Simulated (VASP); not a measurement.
# WAu in VASP: notebook, part 3 of 3

VASP 6.6.1. Earlier steps stand in the parts before.

### Step 5. Single point, PBE

File INCAR:

```
SYSTEM = WAu
PREC = Accurate
ENCUT = 500
EDIFF = 1E-6
ISMEAR = 0
SIGMA = 0.013000000000000001
LREAL = .False.
LASPH = .True.
NELM = 120
ALGO = Normal
ISIF = 2
LWAVE = .False.
LCHARG = .False.
GGA = PE
NBANDS = 20
GGA_COMPAT = .False.
```

File KPOINTS:

```
regular mesh
0
Gamma
  8 8 8
  0 0 0
```

File POSCAR:

```
WAu
1.0
    0.0000000000      2.7479792600      2.7479792600
    2.7479792600      0.0000000000      2.7479792600
    2.7479792600      2.7479792600      0.0000000000
W Au
1 1
Direct
    0.0000000000      0.0000000000      0.0000000000
    0.7500000000      0.7500000000      0.7500000000
```

Potentials or basis: VASP PAW PBE potentials, release 64 (W_sv, Au).

The run is started by

```bash
cat potpaw_PBE.64/W_sv/POTCAR potpaw_PBE.64/Au/POTCAR > POTCAR
mpirun -np 1 vasp_std > vasp.out
```

OUTCAR:

```text
SYSTEM = WAu
   PREC = Accurate
   ENCUT = 500
   EDIFF = 1E-6
   ISMEAR = 0
   LREAL = .False.
   LASPH = .True.
   NELM = 120
   ISIF = 2
   GGA = PE

 ion  position               nearest neighbor table
   1  0.000  0.000  0.000-   2 2.38   2 2.38   2 2.38   2 2.38
   2  0.750  0.750  0.750-   1 2.38   1 2.38   1 2.38   1 2.38

  LATTYP: Found a face centered cubic cell.
 ALAT       =     5.4959585200

  Lattice vectors:

 A1 = (   0.0000000000,   2.7479792600,   2.7479792600)
 A2 = (   2.7479792600,   0.0000000000,   2.7479792600)
 A3 = (   2.7479792600,   2.7479792600,   0.0000000000)

Analysis of symmetry for initial positions (statically):
=====================================================================
 Subroutine PRICEL returns:
 Original cell was already a primitive cell.

 Routine SETGRP: Setting up the symmetry group for a
 face centered cubic supercell.

 Subroutine GETGRP returns: Found 24 space group operations
 (whereof 24 operations were pure point group operations)
 out of a pool of 48 trial point group operations.

The static configuration has the point symmetry T_d .

Analysis of symmetry for dynamics (positions and initial velocities):
=====================================================================
 Subroutine PRICEL returns:
 Original cell was already a primitive cell.

 Routine SETGRP: Setting up the symmetry group for a
 face centered cubic supercell.

 Subroutine GETGRP returns: Found 24 space group operations
 (whereof 24 operations were pure point group operations)
 out of a pool of 48 trial point group operations.

The dynamic configuration has the point symmetry T_d .

 Subroutine INISYM returns: Found 24 space group operations
 (whereof 24 operations are pure point group operations),
 and found     1 'primitive' translations

----------------------------------------------------------------------------------------

                                     Primitive cell

  volume of cell :      41.5021

  direct lattice vectors                    reciprocal lattice vectors
     0.000000000  2.747979260  2.747979260    -0.181951883  0.181951883  0.181951883
     2.747979260  0.000000000  2.747979260     0.181951883 -0.181951883  0.181951883
     2.747979260  2.747979260  0.000000000     0.181951883  0.181951883 -0.181951883

  length of vectors
     3.886229539  3.886229539  3.886229539     0.315149905  0.315149905  0.315149905

  position of ions in fractional coordinates (direct lattice)
     0.000000000  0.000000000  0.000000000
     0.750000000  0.750000000  0.750000000

  ion indices of the primitive-cell ions
   primitive index   ion index
                 1           1
                 2           2

----------------------------------------------------------------------------------------

 KPOINTS: regular mesh

Automatic generation of k-mesh.
 Grid dimensions read from file:
 generate k-points for:    8    8    8

 Generating k-lattice:

  Cartesian coordinates                     Fractional coordinates (reciprocal lattice)
    -0.022743985  0.022743985  0.022743985     0.125000000  0.000000000  0.000000000
     0.022743985 -0.022743985  0.022743985     0.000000000  0.125000000  0.000000000
     0.022743985  0.022743985 -0.022743985     0.000000000  0.000000000  0.125000000

  Length of vectors
     0.039393738  0.039393738  0.039393738

  Shift w.r.t. Gamma in fractional coordinates (k-lattice)
     0.000000000  0.000000000  0.000000000

 Subroutine IBZKPT returns following result:
 ===========================================

 Found     29 irreducible k-points:

 Following reciprocal coordinates:
            Coordinates               Weight
  0.000000  0.000000  0.000000      1.000000
  0.125000  0.000000  0.000000      8.000000
  0.250000  0.000000  0.000000      8.000000
  0.375000  0.000000  0.000000      8.000000
  0.500000  0.000000  0.000000      4.000000
  0.125000  0.125000  0.000000      6.000000
[... 16 lines left out ...]
  0.500000  0.250000  0.125000     48.000000
 -0.375000  0.250000  0.125000     24.000000
 [... further k-points ...]
   k-points           NKPTS =     29   k-points in BZ     NKDIM =     29   number of bands    NBANDS=     20
   number of dos      NEDOS =    301   number of ions     NIONS =      2
   total plane-waves  NPLWV =  21952
   dimension x,y,z NGX =    28 NGY =   28 NGZ =   28
   dimension x,y,z NGXF=    56 NGYF=   56 NGZF=   56
   ions per type =               1   1
   NGX,Y,Z   is equivalent  to a cutoff of  11.98, 11.98, 11.98 a.u.
   NGXF,Y,Z  is equivalent  to a cutoff of  23.96, 23.96, 23.96 a.u.
 SYSTEM =  WAu
   PREC   = accura    normal or accurate (medium, high low for compatibility)
   ISTART =      0    job   : 0-new  1-cont  2-samecut
   ICHARG =      2    charge: 1-file 2-atom 10-const
   ISPIN  =      1    spin polarized calculation?
   LNONCOLLINEAR =      F non collinear calculations
   LSORBIT =      F    spin-orbit coupling
   LASPH  =      T    aspherical Exc in radial PAW
   ENCUT  =  500.0 eV  36.75 Ry    6.06 a.u.   7.09  7.09  7.09*2*pi/ulx,y,z
   NELM   =    120;   NELMIN=  2; NELMDL= -5     # of ELM steps
   EDIFF  = 0.1E-05   stopping-criterion for ELM
   LREAL  =      F    real-space projection
   EDIFFG = 0.1E-04   stopping-criterion for IOM
   NSW    =      0    number of steps for IOM
   IBRION =     -1    ionic relax: 0-MD 1-quasi-New 2-CG
   NFREE  =      0    steps in history (QN), initial steepest desc. (CG)
   ISIF   =      2    stress and relaxation
   ISYM   =      2    0-nonsym 1-usesym 2-fastsym
   POTIM  = 0.5000    time-step for ionic-motion
   TEBEG  =    0.0;   TEEND  =   0.0 temperature during run
   PSTRESS=    0.0 pullay stress
   NELECT =      25.0000    total number of electrons
   NUPDOWN=      -1.0000    fix difference up-down
   EMIN   =  10.00;   EMAX   =-10.00  energy-range for DOS
   EFERMI =   0.00;   METHOD = LEGACY
   ISMEAR =     0;   SIGMA  =   0.01  broadening in eV -4-tet -1-fermi 0-gaus
   EFERMI_NEDOS =   21; number of points for ismear=-14 and -15
   IALGO  =     38    algorithm
   IMIX   =      4    mixing-type and parameters
     AMIX     =   0.40;   BMIX     =  1.00
     AMIX_MAG =   1.60;   BMIX_MAG =  1.00
  volume/ion in A,a.u.               =      20.75       140.04
  Fermi-wavevector in a.u.,A,eV,Ry     =   1.382605  2.612744 26.008842  1.911596
  Thomas-Fermi vector in A             =   2.507280
   LORBIT       =      0    0 simple, 1 ext, 2 COOP (PROOUT), +10 PAW based schemes
   GGA     = PE    functional components
   LHFCALC =     F    Hartree Fock is set to
   AEXX    =    0.0000 exact exchange contribution
   IVDW    =     0    specifies the selected vdW correction
   LEPSILON=     F    determine dielectric tensor
   LRPA    =     F    only Hartree local field effects (RPA)
 non-spin polarized calculation
 Gauss-broadening in eV      SIGMA  =   0.01
  energy-cutoff  :      500.00
  volume of cell :       41.50
 maximum number of plane-waves:      1067
   NGX = 15   NGY = 15   NGZ = 15

 number of electron      24.9999999 magnetization

 Free energy of the ion-electron system (eV)
  ---------------------------------------------------
  ext. energy  EPLUGINS =         0.00000000
  ---------------------------------------------------
  free energy    TOTEN  =       -11.63492726 eV

  energy without entropy =      -11.63460607  energy(sigma->0) =      -11.63476667

 E-fermi :   7.5668     XC(G=0): -11.5418

 val. band max:        7.5410708538   @ k =   0.5000   0.2500   0.0000
 cond. band min:       7.5706706876   @ k =  -0.3750   0.2500   0.1250
 fundamental gap:      0.0295998338
 Fermi energy:         7.5667765003

 k-point     1 :       0.0000    0.0000    0.0000
  band No.  band energies     occupation
      1     -66.4363      2.00000
      2     -30.7434      2.00000
      3     -30.7434      2.00000
      4     -30.7434      2.00000
      5      -0.8949      2.00000
      6       0.9332      2.00000
[... 12 lines left out ...]
     19      19.3830      0.00000
     20      19.4533      0.00000
[... 507 lines left out ...]
 k-point    24 :      -0.3750    0.2500    0.1250
  band No.  band energies     occupation
      1     -66.4327      2.00000
      2     -30.7674      2.00000
      3     -30.7455      2.00000
      4     -30.7381      2.00000
      5       0.4747      2.00000
      6       0.6816      2.00000
[... 12 lines left out ...]
     19      18.1649      0.00000
     20      22.0256      0.00000

 [... further k-points ...]

------------------------ aborting loop because EDIFF is reached ----------------------------------------

  FORCE on cell =-STRESS in cart. coord.  units (eV):
  Direction    XX          YY          ZZ          XY          YZ          ZX
  --------------------------------------------------------------------------------------
  -------------------------------------------------------------------------------------
  Total        8.5669245      8.5669245      8.5669245     -0.0000000     -0.0000000      0.0000000
  in kB      330.7235918    330.7235918    330.7235918     -0.0000000     -0.0000000      0.0000000
  external PRESSURE =     330.7235918 kB  Pullay stress =       0.0000000 kB

 VOLUME and BASIS-vectors are now :
 -----------------------------------------------------------------------------
  energy-cutoff  :      500.00
  volume of cell :       41.50
      direct lattice vectors                 reciprocal lattice vectors
     0.000000000  2.747979260  2.747979260    -0.181951883  0.181951883  0.181951883
     2.747979260  0.000000000  2.747979260     0.181951883 -0.181951883  0.181951883
     2.747979260  2.747979260  0.000000000     0.181951883  0.181951883 -0.181951883

 POSITION                                       TOTAL-FORCE (eV/Angst)
 -----------------------------------------------------------------------------------
      0.00000      0.00000      0.00000         0.000000      0.000000      0.000000
      4.12197      4.12197      4.12197        -0.000000     -0.000000     -0.000000
 -----------------------------------------------------------------------------------
    total drift:                               -0.000000     -0.000000     -0.000000

  FREE ENERGIE OF THE ION-ELECTRON SYSTEM (eV)
  ---------------------------------------------------
  free  energy   TOTEN  =       -11.6349272618 eV

  energy  without entropy=      -11.6346060742  energy(sigma->0) =      -11.63476667
```

stdout:

```text
POSCAR found type information on POSCAR W Au
 POSCAR found :  2 types and       2 ions
 scaLAPACK will be used
 LDA part: xc-table for (Slater+PW92), standard interpolation
 POSCAR, INCAR and KPOINTS ok, starting setup
 FFT: planning ... GRIDC
 FFT: planning ... GRID_SOFT
 FFT: planning ... GRID
 WAVECAR not read
 entering main loop
```

It took 18 s on 1 thread of Intel Xeon 8481C, shared host; peak memory 0.17 GiB.

What came out:

| Item | Value |
| --- | --- |
| Free energy | -11.6349 eV |
| Pressure | 33.1 GPa |
| Band gap on the k mesh | zero (an odd number of electrons rules out a gap without spin polarisation) |

Caveat: the cell stands under pressure; spin-orbit coupling is left out, which moves the levels of the heavy elements.

### Step 6. Single point, HSE06, non-collinear spin, zero start, spin-orbit coupling

POSCAR is that of step 5.

File INCAR.step1:

```
SYSTEM = WAu
PREC = Accurate
ENCUT = 520
EDIFF = 1E-5
ISMEAR = -1
SIGMA = 0.05
LREAL = .FALSE.
LASPH = .TRUE.
NELM = 150
ALGO = Normal
ISIF = 2
LWAVE = .TRUE.
LCHARG = .FALSE.
LNONCOLLINEAR = .TRUE.
MAGMOM = 0 0 0 0 0 0
LORBIT = 11
LSORBIT = .TRUE.
GGA_COMPAT = .FALSE.
LORBMOM = .TRUE.
LMAXMIX = 4
NBANDS = 37
GGA = PE
KPAR = 4
```

File INCAR.step2:

```
SYSTEM = WAu
PREC = Accurate
ENCUT = 520
EDIFF = 1E-6
ISMEAR = -1
SIGMA = 0.05
LREAL = .FALSE.
LASPH = .TRUE.
NELM = 150
ALGO = Normal
ISIF = 2
LWAVE = .FALSE.
LCHARG = .FALSE.
LNONCOLLINEAR = .TRUE.
MAGMOM = 0 0 0 0 0 0
LORBIT = 11
LSORBIT = .TRUE.
GGA_COMPAT = .FALSE.
LORBMOM = .TRUE.
LMAXMIX = 4
GGA = PE
LHFCALC = .TRUE.
HFSCREEN = 0.2079
PRECFOCK = Normal
NBANDS = 37
ISTART = 1
KPAR = 4
```

File KPOINTS:

```
Automatic mesh
0
G
  4 4 4
  0 0 0
```

Potentials or basis: VASP PAW PBE potentials, release 64 (W_sv, Au).

The run is started by

```bash
cat potpaw_PBE.64/W_sv/POTCAR potpaw_PBE.64/Au/POTCAR > POTCAR
cp INCAR.step1 INCAR
mpirun -np 4 vasp_ncl > vasp.out
cp INCAR.step2 INCAR
mpirun -np 4 vasp_ncl > vasp.out
```

Wall time 24 min (4 MPI ranks of Oxide Virtual Turin-like, shared host); peak memory 0.37 GiB.

The run converged. Its results:

```
Free energy                                           : -14.4898 eV
Pressure                                              : 28.4 GPa
Net moment                                            : 0.00 μB per cell
Valence electrons inside the program's atomic spheres : W 12.12; Au 10.33
```

Moments on the atoms (μB; x, y, z):
```
W   0.00 0.00 0.00
Au  0.00 0.00 0.00
```

Caveat: the k points lie up to 0.50 Å⁻¹ apart; the PAW data sets were made with another functional, which shifts forces and pressure a little.

### Step 7. Overview

| task | level | potentials or basis | spin | cell | k mesh | cutoff (eV) | smearing | grid for exact exchange (PRECFOCK) | share of exact exchange | screening parameter | gap on the mesh (eV) | pressure (GPa) |
| --- | --- | --- | --- | --- | --- | --- | --- | --- | --- | --- | --- | --- |
| single point | LDA | VASP PAW LDA potentials, release 64 (W_sv, Au_sv_GW) | off | as given, atomic positions A | 8 × 8 × 8 | 540 | gaussian 0.05 eV | - | - | - | none | 24.2 |
| relaxation of cell and atoms | BLYP+D4 | VASP PAW PBE potentials, release 64 (W_sv, Au) | off | relaxed, atomic positions B | 8 × 8 × 8 | 500 | fermi-dirac 0.05 eV | - | - | - | none | 0.0 |
| single point | PBE | VASP PAW PBE potentials, release 64 (W_sv, Au) | off | as given, atomic positions B | 8 × 8 × 8 | 500 | gaussian 0.023 eV | - | - | - | none | 33.1 |
| single point | PBE | VASP PAW PBE potentials, release 64 (W_sv, Au) | off | as given, atomic positions B | 8 × 8 × 8 | 500 | gaussian 0.013 eV | - | - | - | none | 33.1 |
| single point | HSE06 | VASP PAW PBE potentials, release 64 (W_sv, Au) | non-collinear, zero start, SOC | as given, atomic positions B | 4 × 4 × 4 | 520 | fermi-dirac 0.05 eV | Normal | 0.25 | 0.2079 1/Å | - | 28.4 |

Caveats: some runs use coarse meshes; spin-orbit coupling is left out, which moves the levels of the heavy elements (at least some runs); the cell stands under pressure (at least some runs); the PAW data sets were made with another functional, which shifts forces and pressure a little (at least some runs); forces of over 1 eV/Å act on the atoms, so gaps and moduli don't describe the material at rest (at least some runs); the dispersion term is far too large for a dense solid, which distorts pressure and volume (at least some runs).

Absolute energies hang on the potentials; compare differences alone.

The gap in the log of VASP goes by the Fermi energy; the results here count the filled bands.